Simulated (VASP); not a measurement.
# GaN in VASP: a series of runs

Runs on GaN. Level: LDA. Tasks: single point.

All numbers are computed with VASP 6.6.1; they aren't measurements. Logs are shortened: lines on timing, memory, paths and dates and some standing lists are left out, and cuts for length are marked.

## 1. The cell of the first run

The cell holds a slab with vacuum, 2 atoms: a = 2.978 Å, b = 2.978 Å, c = 28.000 Å, α = 90.00°, β = 90.00°, γ = 120.00°.

## 2. Single point, LDA

The input, INCAR:

```
SYSTEM = GaN
ALGO = Normal
DIPOL = 0.5 0.5 0.500
EDIFF = 1E-6
ENCUT = 520
GGA_COMPAT = .FALSE.
IDIPOL = 3
ISIF = 2
ISMEAR = 0
LASPH = .TRUE.
LCHARG = .TRUE.
LDIPOL = .TRUE.
LELF = .TRUE.
LREAL = .FALSE.
LVACPOTAV = .TRUE.
LVHAR = .TRUE.
LWAVE = .FALSE.
NBANDS = 16
NELM = 120
NELMDL = -8
PREC = Accurate
SIGMA = 0.02
```

The input, KPOINTS:

```
k-points
0
G
  12 12 1
  0 0 0
```

The input, POSCAR:

```
GaN
1.0
    2.9780000000      0.0000000000      0.0000000000
   -1.4890000000      2.5790236525      0.0000000000
    0.0000000000      0.0000000000     28.0000000000
Ga N
1 1
Direct
    0.3333333333      0.6666666667      0.5000000000
    0.6666666667      0.3333333333      0.5000000000
```

Potentials or basis: VASP PAW LDA potentials, release 64 (Ga_d, N).

Command:

```console
$ cat potpaw_LDA.64/Ga_d/POTCAR potpaw_LDA.64/N/POTCAR > POTCAR
$ mpirun -np 1 vasp_std > vasp.out
```

OUTCAR:

```text
SYSTEM = GaN
   EDIFF = 1E-6
   ENCUT = 520
   ISIF = 2
   ISMEAR = 0
   LASPH = .TRUE.
   LREAL = .FALSE.
   NELM = 120
   NELMDL = -8
   PREC = Accurate

 ion  position               nearest neighbor table
   1  0.333  0.667  0.500-   2 1.72   2 1.72   2 1.72
   2  0.667  0.333  0.500-   1 1.72   1 1.72   1 1.72

  LATTYP: Found a hexagonal cell.
 ALAT       =     2.9780000000
 C/A-ratio  =     9.4022834117

  Lattice vectors:

 A1 = (   2.9780000000,   0.0000000000,   0.0000000000)
 A2 = (  -1.4890000000,   2.5790236525,   0.0000000000)
 A3 = (   0.0000000000,   0.0000000000,  28.0000000000)

Analysis of symmetry for initial positions (statically):
=====================================================================
 Subroutine PRICEL returns:
 Original cell was already a primitive cell.

 Routine SETGRP: Setting up the symmetry group for a
 hexagonal supercell.

 Subroutine GETGRP returns: Found 12 space group operations
 (whereof 12 operations were pure point group operations)
 out of a pool of 24 trial point group operations.

The static configuration has the point symmetry D_3h.

Analysis of symmetry for dynamics (positions and initial velocities):
=====================================================================
 Subroutine PRICEL returns:
 Original cell was already a primitive cell.

 Routine SETGRP: Setting up the symmetry group for a
 hexagonal supercell.

 Subroutine GETGRP returns: Found 12 space group operations
 (whereof 12 operations were pure point group operations)
 out of a pool of 24 trial point group operations.

The dynamic configuration has the point symmetry D_3h.

 Subroutine INISYM returns: Found 12 space group operations
 (whereof 12 operations are pure point group operations),
 and found     1 'primitive' translations

----------------------------------------------------------------------------------------

                                     Primitive cell

  volume of cell :     215.0493

  direct lattice vectors                    reciprocal lattice vectors
     2.978000000  0.000000000  0.000000000     0.335795836  0.193871816  0.000000000
    -1.489000000  2.579023653  0.000000000     0.000000000  0.387743633  0.000000000
     0.000000000  0.000000000 28.000000000     0.000000000  0.000000000  0.035714286

  length of vectors
     2.978000000  2.978000000 28.000000000     0.387743633  0.387743633  0.035714286

  position of ions in fractional coordinates (direct lattice)
     0.333333333  0.666666667  0.500000000
     0.666666667  0.333333333  0.500000000

  ion indices of the primitive-cell ions
   primitive index   ion index
                 1           1
                 2           2

----------------------------------------------------------------------------------------

 KPOINTS: k-points

Automatic generation of k-mesh.
 Grid dimensions read from file:
 generate k-points for:   12   12    1

 Generating k-lattice:

  Cartesian coordinates                     Fractional coordinates (reciprocal lattice)
     0.027982986  0.016155985  0.000000000     0.083333333 -0.000000000  0.000000000
     0.000000000  0.032311969  0.000000000     0.000000000  0.083333333  0.000000000
     0.000000000  0.000000000  0.035714286     0.000000000  0.000000000  1.000000000

  Length of vectors
     0.032311969  0.032311969  0.035714286

  Shift w.r.t. Gamma in fractional coordinates (k-lattice)
     0.000000000  0.000000000  0.000000000

 Subroutine IBZKPT returns following result:
 ===========================================

 Found     19 irreducible k-points:

 Following reciprocal coordinates:
            Coordinates               Weight
  0.000000  0.000000  0.000000      1.000000
  0.083333  0.000000  0.000000      6.000000
  0.166667 -0.000000  0.000000      6.000000
  0.250000  0.000000  0.000000      6.000000
  0.333333  0.000000  0.000000      6.000000
  0.416667  0.000000  0.000000      6.000000
[... 11 lines left out ...]
  0.333333  0.250000  0.000000     12.000000
  0.333333  0.333333  0.000000      2.000000
   k-points           NKPTS =     19   k-points in BZ     NKDIM =     19   number of bands    NBANDS=     16
   number of dos      NEDOS =    301   number of ions     NIONS =      2
   total plane-waves  NPLWV = 120960
   dimension x,y,z NGX =    24 NGY =   24 NGZ =  210
   dimension x,y,z NGXF=    48 NGYF=   48 NGZF=  420
   ions per type =               1   1
   NGX,Y,Z   is equivalent  to a cutoff of  13.40, 13.40, 12.47 a.u.
   NGXF,Y,Z  is equivalent  to a cutoff of  26.80, 26.80, 24.94 a.u.
 SYSTEM =  GaN
   PREC   = accura    normal or accurate (medium, high low for compatibility)
   ISTART =      0    job   : 0-new  1-cont  2-samecut
   ICHARG =      2    charge: 1-file 2-atom 10-const
   ISPIN  =      1    spin polarized calculation?
   LNONCOLLINEAR =      F non collinear calculations
   LSORBIT =      F    spin-orbit coupling
   LASPH  =      T    aspherical Exc in radial PAW
   ENCUT  =  520.0 eV  38.22 Ry    6.18 a.u.   5.54  5.54 52.06*2*pi/ulx,y,z
   NELM   =    120;   NELMIN=  2; NELMDL= -8     # of ELM steps
   EDIFF  = 0.1E-05   stopping-criterion for ELM
   LREAL  =      F    real-space projection
   EDIFFG = 0.1E-04   stopping-criterion for IOM
   NSW    =      0    number of steps for IOM
   IBRION =     -1    ionic relax: 0-MD 1-quasi-New 2-CG
   NFREE  =      0    steps in history (QN), initial steepest desc. (CG)
   ISIF   =      2    stress and relaxation
   ISYM   =      2    0-nonsym 1-usesym 2-fastsym
   POTIM  = 0.5000    time-step for ionic-motion
   TEBEG  =    0.0;   TEEND  =   0.0 temperature during run
   PSTRESS=    0.0 pullay stress
   NELECT =      18.0000    total number of electrons
   NUPDOWN=      -1.0000    fix difference up-down
   EMIN   =  10.00;   EMAX   =-10.00  energy-range for DOS
   EFERMI =   0.00;   METHOD = LEGACY
   ISMEAR =     0;   SIGMA  =   0.02  broadening in eV -4-tet -1-fermi 0-gaus
   EFERMI_NEDOS =   21; number of points for ismear=-14 and -15
   IALGO  =     38    algorithm
   IMIX   =      4    mixing-type and parameters
     AMIX     =   0.40;   BMIX     =  1.00
     AMIX_MAG =   1.60;   BMIX_MAG =  1.00
  volume/ion in A,a.u.               =     107.52       725.61
  Fermi-wavevector in a.u.,A,eV,Ry     =   0.716121  1.353272  6.977463  0.512829
  Thomas-Fermi vector in A             =   1.804459
   LORBIT       =      0    0 simple, 1 ext, 2 COOP (PROOUT), +10 PAW based schemes
   GGA     = CA    functional components
   LHFCALC =     F    Hartree Fock is set to
   AEXX    =    0.0000 exact exchange contribution
   IVDW    =     0    specifies the selected vdW correction
   LEPSILON=     F    determine dielectric tensor
   LRPA    =     F    only Hartree local field effects (RPA)
 non-spin polarized calculation
 Gauss-broadening in eV      SIGMA  =   0.02
  energy-cutoff  :      520.00
  volume of cell :      215.05
 maximum number of plane-waves:      5883
 NGX is ok and might be reduce to    24
   NGX = 11   NGY = 11   NGZ =105

 dipolmoment           0.000000      0.000000      0.000000 electrons x Angstroem

 number of electron      18.0000007 magnetization

 dipolmoment           0.000000      0.000000     -0.000000 electrons x Angstroem

 Free energy of the ion-electron system (eV)
  ---------------------------------------------------
  ext. energy  EPLUGINS =         0.00000000
  ---------------------------------------------------
  free energy    TOTEN  =       -12.46463705 eV

  energy without entropy =      -12.46463705  energy(sigma->0) =      -12.46463705

 E-fermi :  -3.9596     XC(G=0):  -1.7176

 val. band max:       -4.1232087411   @ k =   0.0000   0.0000   0.0000
 cond. band min:      -1.2726232482   @ k =   0.0000   0.0000   0.0000
 fundamental gap:      2.8505854929
 Fermi energy:        -3.9596196768

 k-point     1 :       0.0000    0.0000    0.0000
  band No.  band energies     occupation
      1     -20.7199      2.00000
      2     -17.8881      2.00000
      3     -17.8881      2.00000
      4     -17.2245      2.00000
      5     -17.2245      2.00000
      6     -16.5731      2.00000
[... 8 lines left out ...]
     15       2.1841      0.00000
     16       2.2684      0.00000

 k-point     2 :       0.0833    0.0000    0.0000
  band No.  band energies     occupation
      1     -20.6384      2.00000
      2     -17.8856      2.00000
      3     -17.8522      2.00000
      4     -17.2434      2.00000
      5     -17.2269      2.00000
      6     -16.5448      2.00000
[... 8 lines left out ...]
     15       2.3798      0.00000
     16       2.3995      0.00000

 k-point     3 :       0.1667   -0.0000    0.0000
  band No.  band energies     occupation
      1     -20.4173      2.00000
      2     -17.8642      2.00000
      3     -17.7516      2.00000
      4     -17.2938      2.00000
      5     -17.2336      2.00000
      6     -16.4531      2.00000
[... 8 lines left out ...]
     15       2.7757      0.00000
     16       2.9112      0.00000

 k-point     4 :       0.2500    0.0000    0.0000
  band No.  band energies     occupation
      1     -20.1278      2.00000
      2     -17.7933      2.00000
      3     -17.6083      2.00000
      4     -17.3596      2.00000
      5     -17.2426      2.00000
      6     -16.2726      2.00000
[... 8 lines left out ...]
     15       3.3526      0.00000
     16       3.6500      0.00000
[... 229 lines left out ...]
 k-point    17 :       0.2500    0.2500    0.0000
  band No.  band energies     occupation
      1     -19.6289      2.00000
      2     -17.6477      2.00000
      3     -17.4439      2.00000
      4     -17.3055      2.00000
      5     -17.2995      2.00000
      6     -15.2448      2.00000
[... 8 lines left out ...]
     15       5.6484      0.00000
     16       5.8278      0.00000

 k-point    18 :       0.3333    0.2500    0.0000
  band No.  band energies     occupation
      1     -19.5545      2.00000
      2     -17.5896      2.00000
      3     -17.4515      2.00000
      4     -17.3167      2.00000
      5     -17.2960      2.00000
      6     -14.8153      2.00000
[... 8 lines left out ...]
     15       6.8719      0.00000
     16       7.0336      0.00000

 k-point    19 :       0.3333    0.3333    0.0000
  band No.  band energies     occupation
      1     -19.5235      2.00000
      2     -17.5774      2.00000
      3     -17.4466      2.00000
      4     -17.3307      2.00000
      5     -17.3030      2.00000
      6     -14.6221      2.00000
[... 8 lines left out ...]
     15       7.8203      0.00000
     16       8.4898      0.00000

------------------------ aborting loop because EDIFF is reached ----------------------------------------

  FORCE on cell =-STRESS in cart. coord.  units (eV):
  Direction    XX          YY          ZZ          XY          YZ          ZX
  --------------------------------------------------------------------------------------
  -------------------------------------------------------------------------------------
  Total        8.5724375      8.5724375     -0.0154116      0.0000000     -0.0000000      0.0000000
  in kB       63.8670502     63.8670502     -0.1148204      0.0000000     -0.0000000      0.0000000
  external PRESSURE =      42.5397600 kB  Pullay stress =       0.0000000 kB

 VOLUME and BASIS-vectors are now :
 -----------------------------------------------------------------------------
  energy-cutoff  :      520.00
  volume of cell :      215.05
      direct lattice vectors                 reciprocal lattice vectors
     2.978000000  0.000000000  0.000000000     0.335795836  0.193871816  0.000000000
    -1.489000000  2.579023653  0.000000000     0.000000000  0.387743633  0.000000000
     0.000000000  0.000000000 28.000000000     0.000000000  0.000000000  0.035714286

 POSITION                                       TOTAL-FORCE (eV/Angst)
 -----------------------------------------------------------------------------------
     -0.00000      1.71935     14.00000        -0.000000      0.000000      0.000000
      1.48900      0.85967     14.00000         0.000000     -0.000000      0.000000
 -----------------------------------------------------------------------------------
    total drift:                                0.000005     -0.000003     -0.000000

  FREE ENERGIE OF THE ION-ELECTRON SYSTEM (eV)
  ---------------------------------------------------
  free  energy   TOTEN  =       -12.4646370544 eV

  energy  without entropy=      -12.4646370544  energy(sigma->0) =      -12.46463705

 vacuum level on the upper side and lower side of the slab         1.058         1.058
```

Wall time 1.8 min (1 thread of Intel Xeon (Emerald Rapids), shared host); peak memory 0.29 GiB.

What came out:

```
Free energy            : -12.4646 eV
Band gap on the k mesh : 2.85 eV
```

(Continued in part 2 of 2.)
